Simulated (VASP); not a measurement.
# CaF2 (Fm-3m) in VASP: elastic constants with r2SCAN

Aim: the elastic constants of CaF2 with r2SCAN.

All numbers are computed with VASP 6.6.1; they aren't measurements. Logs are shortened: lines on timing, memory, paths and dates and some standing lists are left out, and cuts for length are marked.

## Step 1: The cell of the first run

Symmetry: Fm-3m, No. 225, cubic system. Conventional cell: a = 5.277 Å, b = 5.277 Å, c = 5.277 Å, α = 90.00°, β = 90.00°, γ = 90.00°. Ca (site symmetry m-3m) has 8 F at 2.28 Å within 3.0 Å. F (site symmetry -43m) has 4 Ca at 2.28 Å and 6 F at 2.64 Å within 3.0 Å.

## Step 2: Elastic constants, r2SCAN

The input, INCAR:

```
SYSTEM = CaF2
  ALGO = Normal
  EDIFF = 1E-8
  ENCUT = 660
  GGA_COMPAT = .False.
  IBRION = 6
  ISIF = 3
  ISMEAR = 0
  KPAR = 4
  LASPH = .True.
  LCHARG = .False.
  LMIXTAU = .True.
  LREAL = .False.
  LWAVE = .False.
  METAGGA = R2SCAN
  NBANDS = 19
  NELM = 120
  NFREE = 2
  NSW = 1
  POTIM = 0.015
  PREC = Accurate
  SIGMA = 0.01
```

The input, KPOINTS:

```
k-points
0
Gamma
  8 8 8
  0 0 0
```

The input, POSCAR:

```
CaF2
1.0
    0.0000000000      2.6383608474      2.6383608474
    2.6383608474      0.0000000000      2.6383608474
    2.6383608474      2.6383608474      0.0000000000
Ca F
1 2
Direct
    0.0000000000      0.0000000000      0.0000000000
    0.2500000000      0.2500000000      0.2500000000
    0.7500000000      0.7500000000      0.7500000000
```

Potentials or basis: VASP PAW PBE potentials, release 64 (Ca_sv, F).

Launch:

```
> cat potpaw_PBE.64/Ca_sv/POTCAR potpaw_PBE.64/F/POTCAR > POTCAR
> mpirun -np 4 vasp_std > vasp.out
```

OUTCAR:

```text
SYSTEM = CaF2
   EDIFF = 1E-8
   ENCUT = 660
   IBRION = 6
   ISIF = 3
   ISMEAR = 0
   LASPH = .True.
   LREAL = .False.
   METAGGA = R2SCAN
   NELM = 120
   NFREE = 2
   NSW = 1
   POTIM = 0.015
   PREC = Accurate

 ion  position               nearest neighbor table
   1  0.000  0.000  0.000-   2 2.28   3 2.28   3 2.28   3 2.28   3 2.28   2 2.28   2 2.28   2 2.28

   2  0.250  0.250  0.250-   1 2.28   1 2.28   1 2.28   1 2.28
   3  0.750  0.750  0.750-   1 2.28   1 2.28   1 2.28   1 2.28

  LATTYP: Found a face centered cubic cell.
 ALAT       =     5.2767216948

  Lattice vectors:

 A1 = (   0.0000000000,   2.6383608474,   2.6383608474)
 A2 = (   2.6383608474,   0.0000000000,   2.6383608474)
 A3 = (   2.6383608474,   2.6383608474,   0.0000000000)

Analysis of symmetry for initial positions (statically):
=====================================================================
 Subroutine PRICEL returns:
 Original cell was already a primitive cell.

 Routine SETGRP: Setting up the symmetry group for a
 face centered cubic supercell.

 Subroutine GETGRP returns: Found 48 space group operations
 (whereof 48 operations were pure point group operations)
 out of a pool of 48 trial point group operations.

The static configuration has the point symmetry O_h .

Analysis of symmetry for dynamics (positions and initial velocities):
=====================================================================
 Subroutine PRICEL returns:
 Original cell was already a primitive cell.

 Routine SETGRP: Setting up the symmetry group for a
 face centered cubic supercell.

 Subroutine GETGRP returns: Found 48 space group operations
 (whereof 48 operations were pure point group operations)
 out of a pool of 48 trial point group operations.

The dynamic configuration has the point symmetry O_h .

 Subroutine INISYM returns: Found 48 space group operations
 (whereof 48 operations are pure point group operations),
 and found     1 'primitive' translations

----------------------------------------------------------------------------------------

                                     Primitive cell

  volume of cell :      36.7310

  direct lattice vectors                    reciprocal lattice vectors
     0.000000000  2.638360847  2.638360847    -0.189511605  0.189511605  0.189511605
     2.638360847  0.000000000  2.638360847     0.189511605 -0.189511605  0.189511605
     2.638360847  2.638360847  0.000000000     0.189511605  0.189511605 -0.189511605

  length of vectors
     3.731205693  3.731205693  3.731205693     0.328243729  0.328243729  0.328243729

  position of ions in fractional coordinates (direct lattice)
     0.000000000  0.000000000  0.000000000
     0.250000000  0.250000000  0.250000000
     0.750000000  0.750000000  0.750000000

  ion indices of the primitive-cell ions
   primitive index   ion index
                 1           1
                 2           2
                 3           3

----------------------------------------------------------------------------------------

 KPOINTS: k-points

Automatic generation of k-mesh.
 Grid dimensions read from file:
 generate k-points for:    8    8    8

 Generating k-lattice:

  Cartesian coordinates                     Fractional coordinates (reciprocal lattice)
    -0.023688951  0.023688951  0.023688951     0.125000000  0.000000000  0.000000000
     0.023688951 -0.023688951  0.023688951     0.000000000  0.125000000  0.000000000
     0.023688951  0.023688951 -0.023688951     0.000000000  0.000000000  0.125000000

  Length of vectors
     0.041030466  0.041030466  0.041030466

  Shift w.r.t. Gamma in fractional coordinates (k-lattice)
     0.000000000  0.000000000  0.000000000

 Subroutine IBZKPT returns following result:
 ===========================================

 Found     29 irreducible k-points:

 Following reciprocal coordinates:
            Coordinates               Weight
  0.000000  0.000000  0.000000      1.000000
  0.125000  0.000000  0.000000      8.000000
  0.250000  0.000000  0.000000      8.000000
[... 56 lines left out ...]
   EFERMI_NEDOS =   21; number of points for ismear=-14 and -15
   IALGO  =     38    algorithm
   IMIX   =      4    mixing-type and parameters
     AMIX     =   0.40;   BMIX     =  1.00
     AMIX_MAG =   1.60;   BMIX_MAG =  1.00
  volume/ion in A,a.u.               =      12.24        82.62
  Fermi-wavevector in a.u.,A,eV,Ry     =   1.420587  2.684519 27.457459  2.018066
  Thomas-Fermi vector in A             =   2.541486
   LORBIT       =      0    0 simple, 1 ext, 2 COOP (PROOUT), +10 PAW based schemes
   METAGGA = R2SCAN    functional components
   LHFCALC =     F    Hartree Fock is set to
   AEXX    =    0.0000 exact exchange contribution
   IVDW    =     0    specifies the selected vdW correction
   LEPSILON=     F    determine dielectric tensor
   LRPA    =     F    only Hartree local field effects (RPA)
 finite differences with symmetry
 non-spin polarized calculation
 Gauss-broadening in eV      SIGMA  =   0.01
  energy-cutoff  :      660.00
  volume of cell :       36.73
 maximum number of plane-waves:      1428
   NGX = 15   NGY = 15   NGZ = 15

--------------------------------------- Ionic step        1  -------------------------------------------

 number of electron      24.0000005 magnetization

 Free energy of the ion-electron system (eV)
  ---------------------------------------------------
  ext. energy  EPLUGINS =         0.00000000
  ---------------------------------------------------
  free energy    TOTEN  =       -25.83404864 eV

  energy without entropy =      -25.83404864  energy(sigma->0) =      -25.83404864

------------------------ aborting loop because EDIFF is reached ----------------------------------------

  FORCE on cell =-STRESS in cart. coord.  units (eV):
  Direction    XX          YY          ZZ          XY          YZ          ZX
  --------------------------------------------------------------------------------------
  -------------------------------------------------------------------------------------
  Total        2.4746626      2.4746626      2.4746626     -0.0000000      0.0000000     -0.0000000
  in kB      107.9428797    107.9428797    107.9428797     -0.0000000      0.0000000     -0.0000000
  external PRESSURE =     107.9428797 kB  Pullay stress =       0.0000000 kB
[... 92 lines left out ...]
  FREE ENERGIE OF THE ION-ELECTRON SYSTEM (eV)
  ---------------------------------------------------
  free  energy   TOTEN  =       -25.7909408709 eV

  energy  without entropy=      -25.7909408709  energy(sigma->0) =      -25.79094087

[... ionic steps 4 to 14 ...]

--------------------------------------- Ionic step       15  -------------------------------------------

 number of electron      24.0000005 magnetization

------------------------ aborting loop because EDIFF is reached ----------------------------------------
[... 69 lines left out ...]
--------------------------------------- Ionic step       17  -------------------------------------------

 number of electron      24.0000005 magnetization

 Free energy of the ion-electron system (eV)
  ---------------------------------------------------
  ext. energy  EPLUGINS =         0.00000000
  ---------------------------------------------------
  free energy    TOTEN  =       -25.83325091 eV

  energy without entropy =      -25.83325091  energy(sigma->0) =      -25.83325091

 E-fermi :  -0.9223     XC(G=0): -10.8120

 val. band max:       -0.9634702218   @ k =   0.0000   0.5000   0.5000
 cond. band min:       7.6224730575   @ k =   0.0000   0.0000   0.0000
 fundamental gap:      8.5859432793
 Fermi energy:        -0.9222681271

 k-point     1 :       0.0000    0.0000    0.0000
  band No.  band energies     occupation
      1     -37.7180      2.00000
      2     -22.2894      2.00000
      3     -21.3806      2.00000
      4     -17.7756      2.00000
      5     -17.7751      2.00000
      6     -17.7750      2.00000
[... 505 lines left out ...]
      6     -17.3500      2.00000
[... 11 lines left out ...]
     18      12.9941      0.00000
     19      15.6603      0.00000

 [... further k-points ...]

------------------------ aborting loop because EDIFF is reached ----------------------------------------

  FORCE on cell =-STRESS in cart. coord.  units (eV):
  Direction    XX          YY          ZZ          XY          YZ          ZX
  --------------------------------------------------------------------------------------
  -------------------------------------------------------------------------------------
  Total        2.4778295      2.4770216      2.4770216      0.0000000      0.0871372      0.0000000
  in kB      108.0810158    108.0457788    108.0457788      0.0000000      3.8008571      0.0000000
  external PRESSURE =     108.0575245 kB  Pullay stress =       0.0000000 kB
[... 18 lines left out ...]
  FREE ENERGIE OF THE ION-ELECTRON SYSTEM (eV)
  ---------------------------------------------------
  free  energy   TOTEN  =       -25.8332509129 eV

  energy  without entropy=      -25.8332509129  energy(sigma->0) =      -25.83325091

 INTERNAL STRAIN TENSORS FROM STRAINED CELLS
 ============================================

 INTERNAL STRAIN TENSOR FOR ION    1 for displacements in x,y,z  (eV/Angst):
          X           Y           Z          XY          YZ          ZX
  --------------------------------------------------------------------------------
  x    -0.00000     0.00000     0.00000    -0.00000    -0.00000     0.00000
  y    -0.00000     0.00000    -0.00000     0.00000     0.00000     0.00000
  z     0.00000     0.00000     0.00000     0.00000    -0.00000     0.00000

 INTERNAL STRAIN TENSORS FROM DISPLACED ATOMS
 ============================================

 INTERNAL STRAIN TENSOR FOR ION    1 for displacements in x,y,z  (eV/Angst):
          X           Y           Z          XY          YZ          ZX
  --------------------------------------------------------------------------------
  x     0.00000     0.00000     0.00000     0.00000     0.00000     0.00000
  y     0.00000     0.00000     0.00000     0.00000     0.00000     0.00000
  z     0.00000     0.00000     0.00000     0.00000     0.00000     0.00000

 INTERNAL STRAIN TENSOR FOR ION    3 for displacements in x,y,z  (eV/Angst):
          X           Y           Z          XY          YZ          ZX
  --------------------------------------------------------------------------------
  x    -0.00000     0.00000     0.00000     0.00000     5.80875     0.00000
  y     0.00000    -0.00000     0.00000     0.00000     0.00000     5.80875
  z     0.00000     0.00000    -0.00000     5.80875     0.00000     0.00000

 Eigenvectors and eigenvalues of the dynamical matrix
 ----------------------------------------------------

   1 f  =   11.485286 THz    72.164179 2PiTHz  383.107899 cm-1    47.499304 meV
             X         Y         Z           dx          dy          dz
      0.000000  0.000000  0.000000    -0.000000    0.000000   -0.000000
      1.319180  1.319180  1.319180     0.016427    0.706909   -0.003056
      3.957541  3.957541  3.957541    -0.016427   -0.706909    0.003056
[... 43 lines left out ...]
   9 f/i=    0.004205 THz     0.026419 2PiTHz    0.140254 cm-1     0.017389 meV
             X         Y         Z           dx          dy          dz
      0.000000  0.000000  0.000000     0.421919   -0.578633   -0.009438
      1.319180  1.319180  1.319180     0.290729   -0.398715   -0.006503
      3.957541  3.957541  3.957541     0.290729   -0.398715   -0.006503

--------------------------------------------------------------------------------------------------------

 ELASTIC MODULI CONTR FROM IONIC RELAXATION (kBar)
 Direction    XX          YY          ZZ          XY          YZ          ZX
 --------------------------------------------------------------------------------
 XX          -0.0000     -0.0000      0.0000     -0.0000      0.0000      0.0000
 YY          -0.0000     -0.0000     -0.0000      0.0000      0.0000      0.0000
 ZZ           0.0000     -0.0000     -0.0000      0.0000     -0.0000      0.0000
 XY          -0.0000      0.0000      0.0000   -287.0667      0.0000     -0.0000
 YZ           0.0000      0.0000     -0.0000      0.0000   -287.0667     -0.0000
 ZX           0.0000      0.0000      0.0000     -0.0000     -0.0000   -287.0667
 --------------------------------------------------------------------------------

 TOTAL ELASTIC MODULI (kBar)
 Direction    XX          YY          ZZ          XY          YZ          ZX
 --------------------------------------------------------------------------------
 XX        2170.4760    824.5476    824.5476      0.0000      0.0000      0.0000
 YY         824.5476   2170.4760    824.5476     -0.0000      0.0000      0.0000
 ZZ         824.5476    824.5476   2170.4760      0.0000      0.0000      0.0000
 XY           0.0000     -0.0000      0.0000    451.3108      0.0000     -0.0000
 YZ           0.0000      0.0000      0.0000      0.0000    451.3108     -0.0000
 ZX           0.0000      0.0000      0.0000     -0.0000     -0.0000    451.3108
 --------------------------------------------------------------------------------
```

It took 38 min on 4 MPI ranks of Oxide Virtual Turin-like, shared host; peak memory 0.37 GiB.

Results:

```yaml
Elastic_constants_C11_C12_C44: 228, 93, 45 GPa
Voigt_bulk_modulus: 138 GPa
Highest_phonon_frequency_at_Γ_LO-TO_splitting_left_out: 383 cm⁻¹
```

Phonon frequencies in cm⁻¹ (negative: imaginary):
| q point | frequencies |
| --- | --- |
| (0.000, 0.000, 0.000) | 0 0 0 340 340 340 383 383 383 |

Elastic tensor in Voigt notation (GPa, in the Cartesian axes of the cell as first typed):
```
228  93  93   0   0   0
 93 228  93   0   0   0
 93  93 228   0   0   0
  0   0   0  45   0   0
  0   0   0   0  45   0
  0   0   0   0   0  45
```

Clamped-ion elastic tensor (GPa):
```
228  93  93   0   0   0
 93 228  93   0   0   0
 93  93 228   0   0   0
  0   0   0  74   0   0
  0   0   0   0  74   0
  0   0   0   0   0  74
```

Note on the elastic constants: the cell is under a pressure of 10.8 GPa, the mean of the first three numbers on OUTCAR's first "in kB" line. VASP's IBRION = 6 tables leave the pressure out of the nine constants of the upper-left block (C11, C12, …, C33). This is a convention, and it matters only for a stressed cell: the moduli and the test of stability need the slopes of stress against strain, which include it. So 10.8 GPa was added to those nine, and the others, such as C44, are unchanged. That makes C11 228 GPa in place of 217, and the Voigt bulk modulus 138 GPa in place of 127. The table in the OUTCAR excerpt is as VASP printed it.

Caveat: the cell is under stress, which shifts elastic constants; the PAW data sets were made with another functional, which shifts forces and pressure a little.
